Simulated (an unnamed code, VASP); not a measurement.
## One calculation of B5As4, two programs

```
B As
1.0
     3.40035    0.00000    0.00000
     0.00000    3.40035    0.00000
     0.00000    0.00000   24.61764
B As
5 4
Direct
  0.50000 0.50000 0.31087
  0.00000 0.00000 0.40278
  0.50000 0.50000 0.50000
  0.00000 0.00000 0.59722
  0.50000 0.50000 0.68913
  0.50000 0.00000 0.35241
  0.00000 0.50000 0.45098
  0.50000 0.00000 0.54902
  0.00000 0.50000 0.64759
```

Alike in both runs: functional PBE; k mesh 8 × 8 × 1; occupations gaussian, width 0.05 eV; no spin polarisation.

The unnamed code relaxed the structure, and its values are those at the end. VASP's run is a single point on that final structure, the one shown.

```csv
,VASP,unnamed code
version,VASP 6.6.1,unnamed code
potentials or method,"VASP PAW PBE potentials, release 64 (B, As)","scalar-relativistic, plane waves, PAW"
plane-wave cutoff (eV),520,420
valence electrons in the cell,35,75
```

|  | VASP | unnamed code | unnamed code less VASP |
| --- | --- | --- | --- |
| gap on the k mesh at the Fermi level (eV) | none | none | - |
| rms of the force components (eV/Å) | 0.016 | 0.004 | -0.0129 |
| work function, face that differs most (eV) | 5.48 | 5.48 | +0.001 |

A gap of «none» marks a metal or a gap that the smearing closes. The functional is the same, so the differences come from potentials, cutoffs and numerics. VASP's potentials hold 35 valence electrons a cell and the unnamed code's 75, so a difference there can come from the potentials and not from the codes.

How long it took:

- unnamed code: 5.4 min of wall time on 1 thread of an Intel Xeon at 2.5 GHz (Skylake/Cascade Lake), started by `dft run input.yaml --threads 1 --pin off --max-ram 2560MiB --backend cpu --events-out ev --progress --plain --runs-dir out`.

Each time is that of a single run on a host shared with other jobs, which can slow it. The unnamed code's time covers its whole relaxation, of 5 steps. The unnamed code was a development build. These times show the scale of the cost.
